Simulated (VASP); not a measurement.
# Ir in VASP: further runs

Ir is run at these levels: PBE; tasks: single point.

Everything below comes from runs of VASP 6.6.1. Logs are shortened: lines on timing, memory, paths and dates and some standing lists are left out, and cuts for length are marked.

### 1 The cell of the first run

The cell holds a slab with vacuum, 3 atoms: a = 2.709 Å, b = 2.709 Å, c = 20.424 Å, α = 90.00°, β = 90.00°, γ = 60.00°.

### 2 Single point, PBE

INCAR reads:

```
  PREC = Accurate
  ENCUT = 400
  EDIFF = 1E-6
  ISMEAR = 0
  SIGMA = 0.1
  LREAL = False
  LASPH = True
  NELM = 120
  ALGO = Normal
  ISIF = 2
  LWAVE = False
  LCHARG = False
  LDIPOL = True
  IDIPOL = 3
  DIPOL = 0.5 0.5 0.500
  GGA = PE
  NBANDS = 20
  GGA_COMPAT = False
  NELMDL = -8
```

KPOINTS reads:

```
Automatic mesh
0
Gamma
  8 8 1
```

POSCAR reads:

```
Ir
1.0
    2.7090675001      0.0000000000      0.0000000000
    1.3545337500      2.3461212756      0.0000000000
    0.0000000000      0.0000000000     20.4238887026
Ir
3
Direct
    0.0000000000      0.0000000000      0.3916981784
    0.3333333333      0.3333333333      0.5000000000
    0.6666666667      0.6666666667      0.6083018216
```

Potentials or basis: VASP PAW PBE potentials, release 64 (Ir).

The run is started by

```sh
cat potpaw_PBE.64/Ir/POTCAR > POTCAR
mpirun -np 1 vasp_std > vasp.out
```

OUTCAR:

```text
PREC = Accurate
   ENCUT = 400
   EDIFF = 1E-6
   ISMEAR = 0
   LREAL = False
   LASPH = True
   NELM = 120
   ISIF = 2
   GGA = PE
   NELMDL = -8

 ion  position               nearest neighbor table
   1  0.000  0.000  0.392-   2 2.71   2 2.71   2 2.71
   2  0.333  0.333  0.500-   3 2.71   1 2.71   3 2.71   1 2.71   1 2.71   3 2.71
   3  0.667  0.667  0.608-   2 2.71   2 2.71   2 2.71

  LATTYP: Found a hexagonal cell.
 ALAT       =     2.7090675000
 C/A-ratio  =     7.5390844644

  Lattice vectors:

 A1 = (  -1.3545337500,  -2.3461212756,   0.0000000000)
 A2 = (   2.7090675001,   0.0000000000,   0.0000000000)
 A3 = (   0.0000000000,   0.0000000000,  20.4238887026)

Analysis of symmetry for initial positions (statically):
=====================================================================
 Subroutine PRICEL returns:
 Original cell was already a primitive cell.

 Routine SETGRP: Setting up the symmetry group for a
 hexagonal supercell.

 Subroutine GETGRP returns: Found 12 space group operations
 (whereof  6 operations were pure point group operations)
 out of a pool of 24 trial point group operations.

The static configuration has the point symmetry C_3v.
 The point group associated with its full space group is D_3d.

Analysis of symmetry for dynamics (positions and initial velocities):
=====================================================================
 Subroutine PRICEL returns:
 Original cell was already a primitive cell.

 Routine SETGRP: Setting up the symmetry group for a
 hexagonal supercell.

 Subroutine GETGRP returns: Found 12 space group operations
 (whereof  6 operations were pure point group operations)
 out of a pool of 24 trial point group operations.

The dynamic configuration has the point symmetry C_3v.
 The point group associated with its full space group is D_3d.

 Subroutine INISYM returns: Found 12 space group operations
 (whereof  6 operations are pure point group operations),
 and found     1 'primitive' translations

----------------------------------------------------------------------------------------

                                     Primitive cell

  volume of cell :     129.8102

  direct lattice vectors                    reciprocal lattice vectors
     2.709067500  0.000000000  0.000000000     0.369130706 -0.213117713  0.000000000
     1.354533750  2.346121276  0.000000000     0.000000000  0.426235425  0.000000000
     0.000000000  0.000000000 20.423888703     0.000000000  0.000000000  0.048962272

  length of vectors
     2.709067500  2.709067500 20.423888703     0.426235425  0.426235425  0.048962272

  position of ions in fractional coordinates (direct lattice)
     0.000000000  0.000000000  0.391698178
     0.333333333  0.333333333  0.500000000
     0.666666667  0.666666667  0.608301822

  ion indices of the primitive-cell ions
   primitive index   ion index
                 1           1
                 2           2
                 3           3

----------------------------------------------------------------------------------------

 KPOINTS: Automatic mesh

Automatic generation of k-mesh.
 Grid dimensions read from file:
 generate k-points for:    8    8    1

 Generating k-lattice:

  Cartesian coordinates                     Fractional coordinates (reciprocal lattice)
     0.046141338 -0.026639714  0.000000000     0.125000000 -0.000000000  0.000000000
     0.000000000  0.053279428  0.000000000     0.000000000  0.125000000  0.000000000
     0.000000000  0.000000000  0.048962272     0.000000000  0.000000000  1.000000000

  Length of vectors
     0.053279428  0.053279428  0.048962272

  Shift w.r.t. Gamma in fractional coordinates (k-lattice)
     0.000000000  0.000000000  0.000000000

 Subroutine IBZKPT returns following result:
 ===========================================

 Found     10 irreducible k-points:

 Following reciprocal coordinates:
            Coordinates               Weight
  0.000000  0.000000  0.000000      1.000000
  0.125000 -0.000000  0.000000      6.000000
  0.250000 -0.000000  0.000000      6.000000
  0.375000 -0.000000  0.000000      6.000000
  0.500000 -0.000000  0.000000      3.000000
  0.250000  0.125000  0.000000      6.000000
  0.375000  0.125000  0.000000     12.000000
  0.500000  0.125000  0.000000     12.000000
  0.500000  0.250000  0.000000      6.000000
 -0.375000  0.250000  0.000000      6.000000
   k-points           NKPTS =     10   k-points in BZ     NKDIM =     10   number of bands    NBANDS=     20
   number of dos      NEDOS =    301   number of ions     NIONS =      3
   total plane-waves  NPLWV =  45360
   dimension x,y,z NGX =    18 NGY =   18 NGZ =  140
   dimension x,y,z NGXF=    36 NGYF=   36 NGZF=  280
   ions per type =               3
   NGX,Y,Z   is equivalent  to a cutoff of  11.05, 11.05, 11.40 a.u.
   NGXF,Y,Z  is equivalent  to a cutoff of  22.09, 22.09, 22.79 a.u.
 SYSTEM =  unknown system
   PREC   = accura    normal or accurate (medium, high low for compatibility)
   ISTART =      0    job   : 0-new  1-cont  2-samecut
   ICHARG =      2    charge: 1-file 2-atom 10-const
   ISPIN  =      1    spin polarized calculation?
   LNONCOLLINEAR =      F non collinear calculations
   LSORBIT =      F    spin-orbit coupling
   LASPH  =      T    aspherical Exc in radial PAW
   ENCUT  =  400.0 eV  29.40 Ry    5.42 a.u.   4.42  4.42 33.31*2*pi/ulx,y,z
   NELM   =    120;   NELMIN=  2; NELMDL= -8     # of ELM steps
   EDIFF  = 0.1E-05   stopping-criterion for ELM
   LREAL  =      F    real-space projection
   EDIFFG = 0.1E-04   stopping-criterion for IOM
   NSW    =      0    number of steps for IOM
   IBRION =     -1    ionic relax: 0-MD 1-quasi-New 2-CG
   NFREE  =      0    steps in history (QN), initial steepest desc. (CG)
   ISIF   =      2    stress and relaxation
   ISYM   =      2    0-nonsym 1-usesym 2-fastsym
   POTIM  = 0.5000    time-step for ionic-motion
   TEBEG  =    0.0;   TEEND  =   0.0 temperature during run
   PSTRESS=    0.0 pullay stress
   NELECT =      27.0000    total number of electrons
   NUPDOWN=      -1.0000    fix difference up-down
   EMIN   =  10.00;   EMAX   =-10.00  energy-range for DOS
   EFERMI =   0.00;   METHOD = LEGACY
   ISMEAR =     0;   SIGMA  =   0.10  broadening in eV -4-tet -1-fermi 0-gaus
   EFERMI_NEDOS =   21; number of points for ismear=-14 and -15
   IALGO  =     38    algorithm
   IMIX   =      4    mixing-type and parameters
     AMIX     =   0.40;   BMIX     =  1.00
     AMIX_MAG =   1.60;   BMIX_MAG =  1.00
  volume/ion in A,a.u.               =      43.27       292.00
  Fermi-wavevector in a.u.,A,eV,Ry     =   0.969973  1.832984 12.801021  0.940848
  Thomas-Fermi vector in A             =   2.100070
   LORBIT       =      0    0 simple, 1 ext, 2 COOP (PROOUT), +10 PAW based schemes
   GGA     = PE    functional components
   LHFCALC =     F    Hartree Fock is set to
   AEXX    =    0.0000 exact exchange contribution
   IVDW    =     0    specifies the selected vdW correction
   LEPSILON=     F    determine dielectric tensor
   LRPA    =     F    only Hartree local field effects (RPA)
 non-spin polarized calculation
 Gauss-broadening in eV      SIGMA  =   0.10
  energy-cutoff  :      400.00
  volume of cell :      129.81
 maximum number of plane-waves:      2437
 NGX is ok and might be reduce to    18

 number of electron      26.9999996 magnetization

 dipolmoment           0.000000      0.000000     -0.000000 electrons x Angstroem

 Free energy of the ion-electron system (eV)
  ---------------------------------------------------
  ext. energy  EPLUGINS =         0.00000000
  ---------------------------------------------------
  free energy    TOTEN  =       -24.73789596 eV

  energy without entropy =      -24.71185379  energy(sigma->0) =      -24.72487487

 E-fermi :  -0.2088     XC(G=0):  -5.5575

 val. band max:       -0.2141305322   @ k =   0.2500   0.1250   0.0000
 cond. band min:      -0.1984716992   @ k =  -0.3750   0.2500   0.0000
 fundamental gap:      0.0156588330
 Fermi energy:        -0.2088255160

 k-point     1 :       0.0000    0.0000    0.0000
  band No.  band energies     occupation
      1     -10.3790      2.00000
      2      -8.4075      2.00000
      3      -8.0060      2.00000
      4      -4.1212      2.00000
      5      -3.9289      2.00000
      6      -3.9289      2.00000
[... 12 lines left out ...]
     19       0.4449      0.00000
     20       4.7388      0.00000

 k-point     2 :       0.1250   -0.0000    0.0000
  band No.  band energies     occupation
      1      -9.7896      2.00000
      2      -7.8172      2.00000
      3      -7.4291      2.00000
      4      -4.5960      2.00000
      5      -4.2791      2.00000
      6      -4.1005      2.00000
[... 12 lines left out ...]
     19       2.4531      0.00000
     20       5.1498      0.00000

 k-point     3 :       0.2500   -0.0000    0.0000
  band No.  band energies     occupation
      1      -8.4243      2.00000
      2      -6.9041      2.00000
      3      -6.4366      2.00000
      4      -5.4735      2.00000
      5      -4.8837      2.00000
      6      -4.0468      2.00000
[... 12 lines left out ...]
     19       4.6361      0.00000
     20       6.3219      0.00000

 k-point     4 :       0.3750   -0.0000    0.0000
  band No.  band energies     occupation
      1      -7.6425      2.00000
      2      -7.1416      2.00000
      3      -6.6458      2.00000
      4      -6.2382      2.00000
      5      -4.7906      2.00000
      6      -4.1172      2.00000
[... 107 lines left out ...]
 k-point     9 :       0.5000    0.2500    0.0000
  band No.  band energies     occupation
      1      -6.4752      2.00000
      2      -6.4674      2.00000
      3      -5.7924      2.00000
      4      -5.2945      2.00000
      5      -4.9340      2.00000
      6      -4.5516      2.00000
[... 12 lines left out ...]
     19       8.0964      0.00000
     20       8.2287      0.00000

 k-point    10 :      -0.3750    0.2500    0.0000
  band No.  band energies     occupation
      1      -6.4249      2.00000
      2      -6.1815      2.00000
      3      -5.7638      2.00000
      4      -5.5281      2.00000
      5      -4.7809      2.00000
      6      -4.4239      2.00000
[... 12 lines left out ...]
     19       6.4877      0.00000
     20       7.7922      0.00000

------------------------ aborting loop because EDIFF is reached ----------------------------------------

 vacuum level on the upper side and lower side of the slab       (xc-potential included)        -0.298        -0.298

  FORCE on cell =-STRESS in cart. coord.  units (eV):
  Direction    XX          YY          ZZ          XY          YZ          ZX
  --------------------------------------------------------------------------------------
  -------------------------------------------------------------------------------------
  Total       -1.5593508     -1.5593508     -0.7864816      0.0000000     -0.0000000      0.0000000
  in kB      -19.2462310    -19.2462310     -9.7071203      0.0000000     -0.0000000      0.0000000
  external PRESSURE =     -16.0665274 kB  Pullay stress =       0.0000000 kB

 VOLUME and BASIS-vectors are now :
 -----------------------------------------------------------------------------
  energy-cutoff  :      400.00
  volume of cell :      129.81
      direct lattice vectors                 reciprocal lattice vectors
     2.709067500  0.000000000  0.000000000     0.369130706 -0.213117713  0.000000000
     1.354533750  2.346121276  0.000000000     0.000000000  0.426235425  0.000000000
     0.000000000  0.000000000 20.423888703     0.000000000  0.000000000  0.048962272

 POSITION                                       TOTAL-FORCE (eV/Angst)
 -----------------------------------------------------------------------------------
      0.00000      0.00000      8.00000         0.000000      0.000000      0.177377
      1.35453      0.78204     10.21194        -0.000000      0.000000     -0.000000
      2.70907      1.56408     12.42389        -0.000000      0.000000     -0.177377
 -----------------------------------------------------------------------------------
    total drift:                               -0.000000     -0.000000     -0.000000

  FREE ENERGIE OF THE ION-ELECTRON SYSTEM (eV)
  ---------------------------------------------------
  free  energy   TOTEN  =       -24.7378959565 eV

  energy  without entropy=      -24.7118537908  energy(sigma->0) =      -24.72487487

 vacuum level on the upper side and lower side of the slab         4.876         4.876
```

Run time: 41 s. Hardware: 1 thread of Intel Xeon 8481C, shared host; peak memory 0.2 GiB.

What came out:

| Quantity | Value |
| --- | --- |
| Free energy | -24.7379 eV |
| Largest force | 0.177 eV/Å |
| Band gap on the k mesh | zero (an odd number of electrons rules out a gap without spin polarisation) |

Forces in eV/Å, atoms in the order of the input:
```
Ir   0.000  0.000  0.177
Ir   0.000  0.000  0.000
Ir   0.000  0.000 -0.177
```

Caveat: spin-orbit coupling is left out, which moves the levels of the heavy elements.

### 3 Single point, PBE

INCAR reads:

```
PREC = Accurate
ENCUT = 400
EDIFF = 1E-6
ISMEAR = 0
SIGMA = 0.1
LREAL = False
LASPH = True
NELM = 120
ALGO = Normal
ISIF = 2
LWAVE = False
LCHARG = False
LDIPOL = True
IDIPOL = 3
DIPOL = 0.5 0.5 0.500
GGA = PE
NBANDS = 26
GGA_COMPAT = False
NELMDL = -8
```

KPOINTS reads:

```
regular mesh
0
Gamma
  8 8 1
```

POSCAR reads:

```
Ir
1.0
    2.7090675001      0.0000000000      0.0000000000
    1.3545337500      2.3461212756      0.0000000000
    0.0000000000      0.0000000000     22.6358330540
Ir
4
Direct
    0.0000000000      0.0000000000      0.3534219386
    0.3333333333      0.3333333333      0.4511406462
    0.6666666667      0.6666666667      0.5488593538
    1.0000000000      0.0000000000      0.6465780614
```

Potentials or basis: VASP PAW PBE potentials, release 64 (Ir).

The run is started by

```sh
cat potpaw_PBE.64/Ir/POTCAR > POTCAR
mpirun -np 1 vasp_std > vasp.out
```

It took 37 s on 1 thread of Intel Xeon 8481C, shared host; peak memory 0.21 GiB.

It converged, with:

```
Free energy            : -33.5402 eV
Largest force          : 0.224 eV/Å
Band gap on the k mesh : zero (bands 18 and 19 overlap by 2.32 eV)
```

Forces on the atoms (eV/Å):
```
Ir   0.000  0.000 -0.224
Ir   0.000  0.000  0.157
Ir   0.000  0.000 -0.157
Ir   0.000  0.000  0.224
```

Levels at points of the mesh, in eV from the Fermi level:
| k point | band 13 | band 14 | band 15 | band 16 | band 17 | band 18 | band 19 | band 20 | band 21 | band 22 |
| --- | --- | --- | --- | --- | --- | --- | --- | --- | --- | --- |
| (0.00, 0.00, 0.00) | -3.07 | -3.00 | -3.00 | -1.23 | -1.23 | -0.85 | -0.85 | -0.72 | 0.09 | 0.09 |
| (0.50, 0.00, 0.00) | -0.52 | -0.46 | 0.08 | 0.60 | 0.92 | 1.13 | 1.15 | 1.57 | 1.61 | 2.66 |

Caveat: spin-orbit coupling is left out, which moves the levels of the heavy elements.

The gap in the log of VASP goes by the Fermi energy; the results here count the filled bands.